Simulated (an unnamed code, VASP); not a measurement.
## One calculation of CdF2, two programs

The input INCAR:

```
ALGO = Normal ; EDIFF = 1E-6
ENCUT = 520 ; GGA = PS
ISIF = 2 ; ISMEAR = 0
LASPH = T ; LCHARG = T
LELF = T ; LREAL = F
LVHAR = T ; LWAVE = F
NBANDS = 20 ; NELM = 60
PREC = Accurate ; SIGMA = 0.05
```

Contents of KPOINTS:

```
k-points
0
Gamma
  8 8 8
```

File POSCAR:

```
CdF2
1.0
    0.0000000000      2.6483267702      2.9949311632
    2.4329609337      0.0000000000      2.9949311632
    2.4329609337      2.6483267702      0.0000000000
Cd F
1 2
Direct
    0.0000000000      0.0000000000      0.0000000000
    0.2500000000      0.2500000000      0.2500000000
    0.7500000000      0.7500000000      0.7500000000
```

Input for the unnamed code:

```yaml
crystal:
  lattice:
    - [0.0, 2.6483267702, 2.9949311632]
    - [2.4329609337, 0.0, 2.9949311632]
    - [2.4329609337, 2.6483267702, 0.0]
  atoms:
    - { symbol: Cd, position: [0.0, 0.0, 0.0] }
    - { symbol: F, position: [0.25, 0.25, 0.25] }
    - { symbol: F, position: [0.75, 0.75, 0.75] }
basis:
  ecutwfc: 520.0
kpoints:
  mp_grid: { grid: [8, 8, 8] }
hamiltonian:
  xc: pbesol
scf:
  occupations: { method: gaussian, width: 0.05 }
output:
  forces: true
  stress: true
  eigenvalues: true
```

Change from the starting cell: strain +e along x and -e along y -0.0400, strain +e along z and -e/2 along x and y +0.1125.

Alike in both runs: task single point; functional PBEsol; k mesh 8 × 8 × 8; occupations gaussian, width 0.05 eV; no spin polarisation.

```csv
,VASP,unnamed code
version,VASP 6.6.1,unnamed code
potentials or method,"VASP PAW PBE potentials, release 64 (Cd, F)","scalar-relativistic, plane waves, PAW"
plane-wave cutoff (eV),520,520
valence electrons in the cell,26,34
```

VASP gave:

```
gap on the k mesh at the Fermi level (eV)                     : 2.12
least direct gap on the mesh (eV)                             : 2.59
pressure (GPa)                                                : 1.6
traceless stress, the component that is largest in VASP (GPa) : -12.89
```

Task: Which values does the unnamed code return?

Result: gap on the k mesh at the Fermi level (eV): 2.15; least direct gap on the mesh (eV): 2.64; pressure (GPa): 0.9; traceless stress, the component that is largest in VASP (GPa): -13.10.

VASP's potentials were made for PBE, not for PBEsol. VASP's potentials hold 26 valence electrons a cell and the unnamed code's 34, so a difference there can come from the potentials and not from the codes.

Cost of the runs:

|  | unnamed code | VASP |
| --- | --- | --- |
| wall time | 4.4 s | not given |
| run on | 1 thread | 1 core |
| processor | Arm Neoverse V1 | virtual AMD Turin |
| launch command | `dft run input.yaml --threads 1 --pin off --max-ram 2048MiB --backend cpu --events-out ev --progress --plain --runs-dir out` | `mpirun -np 1 vasp_std > vasp.out` |

Each time is that of a single run on a host shared with other jobs, which can slow it. A run may also have computed things that aren't shown. The unnamed code was a development build.
